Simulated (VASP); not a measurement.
The system is VN (l.b).

```xyz
2
Lattice="0.0000 2.0400 2.0400 2.0400 0.0000 2.0400 2.0400 2.0400 0.0000" Properties=species:S:1:pos:R:3 pbc="T T T"
V     0.0000    0.0000    0.0000
N     2.0400    2.0400    2.0400
```

- Program: VASP 6.6.1
- Task: relaxation of cell and atoms
- Functional: LDA
- Potentials or basis: VASP PAW LDA potentials, release 64 (V_sv, N)
- Cutoff: 600 eV
- k mesh: 8 × 8 × 8
- Occupations: gaussian, width 0.1 eV
- Spin: no spin polarisation

At the start: pressure -8.5 GPa; volume 8.49 Å³/atom.

Q: How do energy, volume and symmetry change on relaxing?

A: Over 3 steps the energy falls by 5.5 meV/atom and the volume is 8.29 Å³/atom (-2.4 %); space group Fm-3m (No. 225, to 0.05 Å).

Step by step:
| step | energy change (eV) | largest force (eV/Å) | pressure (GPa) | volume (Å³) |
| --- | --- | --- | --- | --- |
| 1 | 0.0000 | 0.0000 | -8.49 | 16.98 |
| 2 | 0.0223 | 0.0000 | 16.50 | 15.90 |
| 3 | -0.0111 | 0.0000 | -0.12 | 16.57 |

Final structure:
```yaml
crystal:
  lattice:
    - [0.00000, 2.02365, 2.02365]
    - [2.02365, 0.00000, 2.02365]
    - [2.02365, 2.02365, 0.00000]
  atoms:
    - { symbol: V, position: [0.00000, 0.00000, 0.00000] }
    - { symbol: N, position: [0.50000, 0.50000, 0.50000] }
```

Caveat: the run has no spin polarisation.

The LDA cell relaxation behind this (2 atoms in its input) took 7.2 s of wall time on one MPI rank of Intel Xeon 6975P-C (Granite Rapids). Launch command: `mpirun -np 1 vasp_std > vasp.out`. The host was shared with other jobs, which can slow a run.
